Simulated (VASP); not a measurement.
Wanted: the native input for a VASP 6.6.1 run.

```
Task                   : relaxation of shape and atoms at fixed volume
Functional             : PBE
Potentials or basis    : VASP PAW PBE potentials, release 64 (Nd_3, Zr_sv, S), 4f in core
Cutoff                 : 500 eV
k mesh                 : 12 × 12 × 6
Occupations            : gaussian, width 0.1 eV
Spin                   : no spin polarisation
Dipole correction      : no
Further INCAR settings : ALGO = Normal; EDIFF = 1e-07; IBRION = 2; EDIFFG = -0.01; NSW = 50; ISIF = 4
```

The structure of NdZrS2 lies in POSCAR:

```
NdZrS2
1.0
    3.6621157606      0.0000000000      0.0000000000
   -1.8310578803      3.1714852803      0.0000000000
    0.0000000000      0.0000000000      7.3816008642
Nd Zr S
1 1 2
Direct
    0.6666666667      0.3333333333      0.5000000000
    0.6666666667      0.3333333333      0.0000000000
    0.3333333333      0.6666666667      0.2229939308
    0.3333333333      0.6666666667      0.7770060692
```

These files were run (other wordings do the same):

INCAR

```
SYSTEM = NdZrS2
PREC = Accurate
ENCUT = 500
EDIFF = 1E-7
ISMEAR = 0
SIGMA = 0.1
LREAL = .False.
LASPH = .True.
NELM = 200
ALGO = Normal
ISIF = 4
LWAVE = .False.
LCHARG = .False.
GGA = PE
IBRION = 2
NSW = 50
EDIFFG = -0.01
GGA_COMPAT = .False.
NELMIN = 4
LMAXMIX = 6
```

KPOINTS

```
Automatic mesh
0
Gamma
  12 12 6
  0 0 0
```

Potentials or basis: VASP PAW PBE potentials, release 64 (Nd_3, Zr_sv, S), 4f in core.

Command:

```sh
$ cat potpaw_PBE.64/Nd_3/POTCAR potpaw_PBE.64/Zr_sv/POTCAR potpaw_PBE.64/S/POTCAR > POTCAR
$ mpirun -np 1 vasp_std > vasp.out
```

It gave:

- Energy gained by relaxing: 0.2 meV/atom
- Ionic steps: 3
- Pressure after relaxing: -2.7 GPa
- Largest force after relaxing: 0.010 eV/Å
- Band gap on the k mesh: zero (an odd number of electrons rules out a gap without spin polarisation)

Caveat: spin-orbit coupling is left out, which moves the levels of the heavy elements; the 4f electrons are frozen in the core, so they carry no moment and show no levels; an odd number of electrons without spin polarisation forces a metal; a magnetic or distorted state may lie lower; the run has no spin polarisation.

Wall time 4.7 min on 1 thread of Intel(R) Xeon(R) 6975P-C (Granite Rapids), on a shared host, peak memory 0.3 GiB.
